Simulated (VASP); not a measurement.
Input of a VASP 6.6.1 run:

INCAR

```
  PREC = Accurate
  ENCUT = 520
  EDIFF = 1E-6
  ISMEAR = -1
  SIGMA = 0.05
  LREAL = False
  LASPH = True
  NELM = 80
  ALGO = Normal
  ISIF = 2
  LWAVE = False
  LCHARG = False
  LDIPOL = True
  IDIPOL = 3
  DIPOL = 0.5 0.5 0.500
  GGA = PE
  NBANDS = 24
  EFIELD = -0.2
```

The input KPOINTS:

```
Automatic mesh
0
Gamma
  10 10 1
```

The input POSCAR:

```
Sb
1.0
    3.3880510205      0.0000000000      0.0000000000
    0.0000000000      3.3880510205      0.0000000000
    0.0000000000      0.0000000000     27.9786000000
Sb
6
Direct
    0.2500000000      0.2500000000      0.2899181489
    0.7500000000      0.7500000000      0.3662126793
    0.2500000000      0.2500000000      0.4549915799
    0.7500000000      0.7500000000      0.5450083506
    0.2500000000      0.2500000000      0.6337873497
    0.7500000000      0.7500000000      0.7100818916
```

Potentials or basis: VASP PAW PBE potentials, release 64 (Sb).

Command:

```bash
$ cat potpaw_PBE.64/Sb/POTCAR > POTCAR
$ mpirun -np 1 vasp_std > vasp.out
```

Question: Estimate the band gap on the k mesh.

Answer: Zero (bands 15 and 16 overlap by 3.10 eV).

Question: Predict the largest force.

Answer: 0.012 eV/Å.

Forces in eV/Å, atoms in the order of the input:
```
Sb   0.000  0.000  0.002
Sb   0.000  0.000  0.008
Sb   0.000  0.000 -0.005
Sb   0.000  0.000  0.003
Sb   0.000  0.000  0.003
Sb   0.000  0.000 -0.012
```

Caveat: spin-orbit coupling is left out, which moves the levels of the heavy elements.

Cost: the PBE single point behind this (6 atoms in its input) needed 2.8 min on one MPI rank of Intel Xeon 6975P-C (Granite Rapids). The host was shared with other jobs.
